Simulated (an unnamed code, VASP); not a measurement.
**InAs: VASP beside the unnamed code**

INCAR

```
PREC = Accurate ; ENCUT = 500
EDIFF = 1E-6 ; ISMEAR = 0
SIGMA = 0.15 ; LREAL = F
LASPH = T ; NELM = 120
ALGO = Normal ; ISIF = 2
LWAVE = F ; LCHARG = F
GGA = CA ; NBANDS = 16
GGA_COMPAT = F
```

KPOINTS

```
regular mesh
0
Gamma
  14 14 14
```

Contents of POSCAR:

```
InAs
1.0
    0.0000000000      2.8243387318      2.8243387318
    2.8243387318      0.0000000000      2.8243387318
    2.8243387318      2.8243387318      0.0000000000
In As
1 1
Direct
    0.4888182119      0.5111817881      0.5111817881
    0.0171361882     -0.0171361882     -0.0171361882
```

Input for the unnamed code:

```yaml
crystal:
  lattice:
    - [0.0, 2.8243387318, 2.8243387318]
    - [2.8243387318, 0.0, 2.8243387318]
    - [2.8243387318, 2.8243387318, 0.0]
  atoms:
    - { symbol: In, position: [0.4888182119, 0.5111817881, 0.5111817881] }
    - { symbol: As, position: [0.0171361882, -0.0171361882, -0.0171361882] }
basis:
  ecutwfc: 420
kpoints:
  mp_grid: { grid: [14, 14, 14] }
hamiltonian:
  xc: lda
  pseudopotentials: { kind: paw, paw: { folder: soft_1 } }
scf:
  occupations: { method: gaussian, width: 0.15 }
output:
  forces: true
  stress: true
  eigenvalues: true
```

Change from the starting cell: mode 4 frozen in at -0.096 Å, equal normal strain along x, y and z +0.0083.

Alike in both runs: task single point; functional LDA; k mesh 14 × 14 × 14; occupations gaussian, width 0.15 eV; no spin polarisation.

|  | VASP | unnamed code |
| --- | --- | --- |
| version | VASP 6.6.1 | unnamed code |
| potentials or method | VASP PAW LDA potentials, release 64 (In_d, As), cutoff 500 eV | scalar-relativistic, plane waves, PAW |
| valence electrons in the cell | 18 | 28 |

```csv
,VASP,unnamed code,unnamed code less VASP
gap on the k mesh at the Fermi level (eV),none,none,-
pressure (GPa),-0.9,-1.2,-0.28
"traceless stress, the component that is largest in VASP (GPa)",1.96,1.95,-0.016
rms of the force components (eV/Å),0.249,0.244,-0.0058
```

LDA's correlation is that of Perdew and Zunger in VASP and of Perdew and Wang (1992) in the unnamed code. Atom by atom the forces differ by 0.006 eV/Å (rms over components). A gap of «none» marks a metal or a gap that the smearing closes. VASP's potentials hold 18 valence electrons a cell and the unnamed code's 28, so a difference there can come from the potentials and not from the codes.

Run times:

- unnamed code: 33 s of wall time on 1 thread of an Arm Neoverse N1, started by `dft run input.yaml --threads 1 --pin off --max-ram 2048MiB --backend cpu --events-out ev --progress --plain --runs-dir out`.

Each time is that of a single run on a shared host, so it is rough. A time includes anything else that the run computed. The unnamed code was a development build.
